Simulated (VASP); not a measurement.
# GeH2W8C8 in VASP: single point with PBEsol

Aim: the single point of GeH2W8C8 with PBEsol.

Everything below comes from runs of VASP 6.6.1. Logs are shortened: lines on timing, memory, paths and dates and some standing lists are left out, and cuts for length are marked.

### Step 1. The cell of the first run

The cell holds a slab with vacuum, 19 atoms: a = 5.678 Å, b = 5.678 Å, c = 17.183 Å, α = 90.00°, β = 90.00°, γ = 120.00°.

### Step 2. Single point, PBEsol

File INCAR:

```
PREC = Accurate ; ENCUT = 520
EDIFF = 1E-6 ; ISMEAR = -1
SIGMA = 0.1 ; LREAL = F
LASPH = T ; NELM = 120
ALGO = Normal ; ISIF = 2
LWAVE = F ; LCHARG = F
GGA = PS ; NBANDS = 95
GGA_COMPAT = F ; NELMDL = -8
```

File KPOINTS:

```
regular mesh
0
Gamma
  5 5 1
```

File POSCAR:

```
GeH2W8C8
1.0
    5.6779000000      0.0000000000      0.0000000000
   -2.8389500000      4.9172060000      0.0000000000
    0.0000000000      0.0000000000     17.1826300000
W C Ge H
8 8 1 2
Direct
    0.0000000000      0.0000000000      0.0581983084
    0.0000683120     -0.0027176002      0.2252060366
    0.0000000000      0.5000000000      0.0581983084
   -0.0007279203      0.4986537070      0.2249099236
    0.5000000000      0.0000000000      0.0581983084
    0.4997519235     -0.0027173968      0.2224676316
    0.5000000000      0.5000000000      0.0581983084
    0.4992524740      0.4966704669      0.2256499733
    0.3335054031      0.1666092492      0.1354623245
    0.3262314234      0.1542825336      0.2950759575
    0.3335265451      0.6651094138      0.1352079396
    0.3263495481      0.6632406696      0.2926078837
    0.8349399428      0.1668016349      0.1356635160
    0.8317402330      0.1634241071      0.2969562285
    0.8336217531      0.6663019609      0.1359286675
    0.8278202859      0.6617438846      0.2929251226
    0.5570422913      1.0444986441      0.3752983100
    0.5616667600      1.2668397460      0.4278004008
    0.5254976227      0.7963148178      0.4214049304
```

Potentials or basis: VASP PAW PBE potentials, release 64 (W_sv, C, Ge_d, H).

Started as:

```sh
> cat potpaw_PBE.64/W_sv/POTCAR potpaw_PBE.64/C/POTCAR potpaw_PBE.64/Ge_d/POTCAR potpaw_PBE.64/H/POTCAR > POTCAR
> mpirun -np 1 vasp_std > vasp.out
```

OUTCAR:

```text
PREC = Accurate
   ENCUT = 520
   EDIFF = 1E-6
   ISMEAR = -1
   LREAL = F
   LASPH = T
   NELM = 120
   ISIF = 2
   GGA = PS
   NELMDL = -8

 ion  position               nearest neighbor table
   1  0.000  0.000  0.058-  13 2.11   9 2.11  15 2.12   5 2.84   5 2.84   3 2.84   3 2.84   7 2.84
                             7 2.84   2 2.87
   2  0.000  0.997  0.225-  10 2.00  16 2.02  14 2.06  15 2.24   9 2.25  13 2.25   4 2.83   8 2.83
                             6 2.84   6 2.84   8 2.84   4 2.85   1 2.87
   3  0.000  0.500  0.058-  11 2.11  13 2.11  15 2.11   7 2.84   7 2.84   5 2.84   1 2.84   1 2.84
                             5 2.84   4 2.86
   4  0.999  0.499  0.225-  12 1.98  16 2.02  14 2.06  13 2.24  15 2.24  11 2.25   2 2.83   8 2.83
                             6 2.84   6 2.84   8 2.84   2 2.85   3 2.86
   5  0.500  0.000  0.058-   9 2.11  11 2.11  13 2.12   6 2.82   1 2.84   1 2.84   3 2.84   7 2.84
                             7 2.84   3 2.84
   6  0.500  0.997  0.222-  12 2.04  10 2.05  14 2.07  11 2.22  13 2.22   9 2.23  17 2.64   5 2.82
                             4 2.84   8 2.84   2 2.84   2 2.84   8 2.84   4 2.84
   7  0.500  0.500  0.058-  11 2.10   9 2.11  15 2.12   3 2.84   3 2.84   1 2.84   5 2.84   5 2.84
                             1 2.84   8 2.88
   8  0.499  0.497  0.226-  16 1.99  12 2.03  10 2.06   9 2.24  15 2.25  11 2.26   4 2.83   2 2.83
                             6 2.84   6 2.84   2 2.84   4 2.84   7 2.88
   9  0.334  0.167  0.135-   5 2.11   7 2.11   1 2.11   6 2.23   8 2.24   2 2.25
  10  0.326  0.154  0.295-   2 2.00   6 2.05   8 2.06  17 2.20
  11  0.334  0.665  0.135-   7 2.10   3 2.11   5 2.11   6 2.22   4 2.25   8 2.26
  12  0.326  0.663  0.293-   4 1.98   8 2.03   6 2.04  17 2.36
  13  0.835  0.167  0.136-   1 2.11   3 2.11   5 2.12   6 2.22   4 2.24   2 2.25
  14  0.832  0.163  0.297-  17 1.91   2 2.06   4 2.06   6 2.07
  15  0.834  0.666  0.136-   3 2.11   7 2.12   1 2.12   2 2.24   4 2.24   8 2.25
  16  0.828  0.662  0.293-   8 1.99   4 2.02   2 2.02
  17  0.557  0.044  0.375-  18 1.54  19 1.55  14 1.91  10 2.20  12 2.36   6 2.64
  18  0.562  0.267  0.428-  17 1.54
  19  0.525  0.796  0.421-  17 1.55

  LATTYP: Found a hexagonal cell.
 ALAT       =     5.6779000000
 C/A-ratio  =     3.0262297680

  Lattice vectors:

 A1 = (   5.6779000000,   0.0000000000,   0.0000000000)
 A2 = (  -2.8389500000,   4.9172060000,   0.0000000000)
 A3 = (   0.0000000000,   0.0000000000,  17.1826300000)

Analysis of symmetry for initial positions (statically):
=====================================================================
 Subroutine PRICEL returns:
 Original cell was already a primitive cell.

 Routine SETGRP: Setting up the symmetry group for a
 hexagonal supercell.

 Subroutine GETGRP returns: Found  1 space group operations
 (whereof  1 operations were pure point group operations)
 out of a pool of 24 trial point group operations.

The static configuration has the point symmetry C_1 .

Analysis of symmetry for dynamics (positions and initial velocities):
=====================================================================
 Subroutine PRICEL returns:
 Original cell was already a primitive cell.

 Routine SETGRP: Setting up the symmetry group for a
 hexagonal supercell.

 Subroutine GETGRP returns: Found  1 space group operations
 (whereof  1 operations were pure point group operations)
 out of a pool of 24 trial point group operations.

The dynamic configuration has the point symmetry C_1 .

 Subroutine INISYM returns: Found  1 space group operations
 (whereof  1 operations are pure point group operations),
 and found     1 'primitive' translations

----------------------------------------------------------------------------------------

                                     Primitive cell

  volume of cell :     479.7288

  direct lattice vectors                    reciprocal lattice vectors
     5.677900000  0.000000000  0.000000000     0.176121453  0.101683761  0.000000000
    -2.838950000  4.917206000  0.000000000     0.000000000  0.203367522  0.000000000
     0.000000000  0.000000000 17.182630000     0.000000000  0.000000000  0.058198308

  length of vectors
     5.677900000  5.677900312 17.182630000     0.203367533  0.203367522  0.058198308

  position of ions in fractional coordinates (direct lattice)
     0.000000000  0.000000000  0.058198308
     0.000068312  0.997282400  0.225206037
     1.000000000  0.500000000  0.058198308
[... 49 lines left out ...]
  Cartesian coordinates                     Fractional coordinates (reciprocal lattice)
     0.035224291  0.020336752  0.000000000     0.200000000  0.000000000  0.000000000
     0.000000000  0.040673504  0.000000000     0.000000000  0.200000000  0.000000000
     0.000000000  0.000000000  0.058198308     0.000000000  0.000000000  1.000000000

  Length of vectors
     0.040673507  0.040673504  0.058198308

  Shift w.r.t. Gamma in fractional coordinates (k-lattice)
     0.000000000  0.000000000  0.000000000

 Subroutine IBZKPT returns following result:
 ===========================================

 Found     13 irreducible k-points:

 Following reciprocal coordinates:
            Coordinates               Weight
  0.000000  0.000000  0.000000      1.000000
  0.200000  0.000000  0.000000      2.000000
  0.000000  0.200000  0.000000      2.000000
 -0.200000  0.200000  0.000000      2.000000
  0.400000 -0.000000  0.000000      2.000000
  0.000000  0.400000  0.000000      2.000000
 -0.400000  0.400000  0.000000      2.000000
  0.200000  0.200000  0.000000      2.000000
 -0.200000  0.400000  0.000000      2.000000
 -0.400000  0.200000  0.000000      2.000000
  0.400000  0.200000  0.000000      2.000000
 -0.200000 -0.400000  0.000000      2.000000
  0.400000  0.400000  0.000000      2.000000
   k-points           NKPTS =     13   k-points in BZ     NKDIM =     13   number of bands    NBANDS=     95
   number of dos      NEDOS =    301   number of ions     NIONS =     19
   total plane-waves  NPLWV = 225792
   dimension x,y,z NGX =    42 NGY =   42 NGZ =  128
   dimension x,y,z NGXF=    84 NGYF=   84 NGZF=  256
   ions per type =               8   8   1   2
   NGX,Y,Z   is equivalent  to a cutoff of  12.30, 12.30, 12.38 a.u.
   NGXF,Y,Z  is equivalent  to a cutoff of  24.59, 24.59, 24.77 a.u.
 SYSTEM =  unknown system
   PREC   = accura    normal or accurate (medium, high low for compatibility)
   ISTART =      0    job   : 0-new  1-cont  2-samecut
   ICHARG =      2    charge: 1-file 2-atom 10-const
   ISPIN  =      1    spin polarized calculation?
   LNONCOLLINEAR =      F non collinear calculations
   LSORBIT =      F    spin-orbit coupling
   LASPH  =      T    aspherical Exc in radial PAW
   ENCUT  =  520.0 eV  38.22 Ry    6.18 a.u.  10.56 10.56 31.95*2*pi/ulx,y,z
   NELM   =    120;   NELMIN=  2; NELMDL= -8     # of ELM steps
   EDIFF  = 0.1E-05   stopping-criterion for ELM
   LREAL  =      F    real-space projection
   EDIFFG = 0.1E-04   stopping-criterion for IOM
   NSW    =      0    number of steps for IOM
   IBRION =     -1    ionic relax: 0-MD 1-quasi-New 2-CG
   NFREE  =      0    steps in history (QN), initial steepest desc. (CG)
   ISIF   =      2    stress and relaxation
   ISYM   =      2    0-nonsym 1-usesym 2-fastsym
   POTIM  = 0.5000    time-step for ionic-motion
   TEBEG  =    0.0;   TEEND  =   0.0 temperature during run
   PSTRESS=    0.0 pullay stress
   NELECT =     160.0000    total number of electrons
   NUPDOWN=      -1.0000    fix difference up-down
   EMIN   =  10.00;   EMAX   =-10.00  energy-range for DOS
   EFERMI =   0.00;   METHOD = LEGACY
   ISMEAR =    -1;   SIGMA  =   0.10  broadening in eV -4-tet -1-fermi 0-gaus
   EFERMI_NEDOS =   21; number of points for ismear=-14 and -15
   IALGO  =     38    algorithm
   IMIX   =      4    mixing-type and parameters
     AMIX     =   0.40;   BMIX     =  1.00
     AMIX_MAG =   1.60;   BMIX_MAG =  1.00
  volume/ion in A,a.u.               =      25.25       170.39
  Fermi-wavevector in a.u.,A,eV,Ry     =   1.135315  2.145434 17.537084  1.288939
  Thomas-Fermi vector in A             =   2.272019
   LORBIT       =      0    0 simple, 1 ext, 2 COOP (PROOUT), +10 PAW based schemes
   GGA     = PS    functional components
   LHFCALC =     F    Hartree Fock is set to
   AEXX    =    0.0000 exact exchange contribution
   IVDW    =     0    specifies the selected vdW correction
   LEPSILON=     F    determine dielectric tensor
   LRPA    =     F    only Hartree local field effects (RPA)
 non-spin polarized calculation
  energy-cutoff  :      520.00
  volume of cell :      479.73
 maximum number of plane-waves:     12963
 NGX is ok and might be reduce to    42

 number of electron     160.0000001 magnetization

 Free energy of the ion-electron system (eV)
  ---------------------------------------------------
  ext. energy  EPLUGINS =         0.00000000
  ---------------------------------------------------
  free energy    TOTEN  =      -184.88683710 eV

  energy without entropy =     -184.69422933  energy(sigma->0) =     -184.79053321

 E-fermi :   1.1995     XC(G=0):  -6.5091

 val. band max:        1.0746181675   @ k =  -0.2000  -0.4000   0.0000
 cond. band min:       1.2240099725   @ k =   0.2000   0.0000   0.0000
 fundamental gap:      0.1493918050
 Fermi energy:         1.1995418362

 k-point     1 :       0.0000    0.0000    0.0000
  band No.  band energies     occupation
      1     -72.6840      2.00000
      2     -72.6358      2.00000
      3     -72.5647      2.00000
      4     -72.5608      2.00000
      5     -72.5556      2.00000
      6     -72.5355      2.00000
[... 1224 lines left out ...]
     91       3.4946      0.00000
     92       3.7037      0.00000
 [bands above 92 left out]

------------------------ aborting loop because EDIFF is reached ----------------------------------------

  FORCE on cell =-STRESS in cart. coord.  units (eV):
  Direction    XX          YY          ZZ          XY          YZ          ZX
  --------------------------------------------------------------------------------------
  -------------------------------------------------------------------------------------
  Total       17.3198555     16.5100997      1.0645567      0.9199434      1.0795567     -0.5347776
  in kB       57.8440996     55.1397125      3.5553601      3.0723868      3.6054566     -1.7860269
  external PRESSURE =      38.8463907 kB  Pullay stress =       0.0000000 kB

 VOLUME and BASIS-vectors are now :
 -----------------------------------------------------------------------------
  energy-cutoff  :      520.00
  volume of cell :      479.73
      direct lattice vectors                 reciprocal lattice vectors
     5.677900000  0.000000000  0.000000000     0.176121453  0.101683761  0.000000000
    -2.838950000  4.917206000  0.000000000     0.000000000  0.203367522  0.000000000
     0.000000000  0.000000000 17.182630000     0.000000000  0.000000000  0.058198308

 POSITION                                       TOTAL-FORCE (eV/Angst)
 -----------------------------------------------------------------------------------
      0.00000      0.00000      1.00000        -0.014358     -0.028858      0.046771
     -2.83085      4.90384      3.86963        -0.009028      0.002697     -0.028296
     -1.41948      2.45860      1.00000        -0.033072     -0.071727     -0.033927
      4.25811      2.45198      3.86454        -0.000892     -0.018411     -0.034005
      2.83895      0.00000      1.00000         0.075518      0.014675     -0.224122
      0.00631      4.90384      3.82258         0.010279     -0.002638     -0.033799
[... 11 lines left out ...]
      2.43154      1.31211      7.35074         0.063330      0.103704      0.006100
      0.72302      3.91564      7.24084        -0.141565      0.030916     -0.030935
 -----------------------------------------------------------------------------------
    total drift:                               -0.000320     -0.000116     -0.000980

  FREE ENERGIE OF THE ION-ELECTRON SYSTEM (eV)
  ---------------------------------------------------
  free  energy   TOTEN  =      -184.8868370951 eV

  energy  without entropy=     -184.6942293284  energy(sigma->0) =     -184.79053321
```

Wall time 38 min (1 thread of Intel Xeon 8259CL, shared host); peak memory 0.8 GiB.

What came out:

- Free energy: -184.8868 eV
- Largest force: 0.237 eV/Å
- Band gap on the k mesh: zero (bands 80 and 81 overlap by 0.78 eV)

Forces in eV/Å, atoms in the order of the input:
```
W   -0.014 -0.029  0.047
W   -0.009  0.003 -0.028
W   -0.033 -0.072 -0.034
W   -0.001 -0.018 -0.034
W    0.076  0.015 -0.224
W    0.010 -0.003 -0.034
W    0.052 -0.059 -0.060
W    0.000 -0.015 -0.033
C    0.001 -0.002  0.002
C    0.005 -0.007  0.106
C    0.003 -0.004  0.001
C    0.010 -0.013  0.082
C    0.003 -0.002  0.000
C   -0.009 -0.015  0.101
C    0.000 -0.002 -0.001
C    0.008  0.000  0.105
Ge  -0.021  0.087  0.029
H    0.063  0.104  0.006
H   -0.142  0.031 -0.031
```

Levels at points of the mesh, in eV from the Fermi level:
| k point | band 78 | band 79 | band 80 | band 81 | band 82 | band 83 |
| --- | --- | --- | --- | --- | --- | --- |
| (0.00, 0.00, 0.00) | 0.31 | 0.44 | 0.50 | 0.57 | 0.61 | 0.98 |

Caveat: there is no dipole correction, which matters where the two faces differ; the PAW data sets were made with another functional, which shifts forces and pressure a little; spin-orbit coupling is left out, which moves the levels of the heavy elements.

The gap in the log of VASP goes by the Fermi energy; the results here count the filled bands.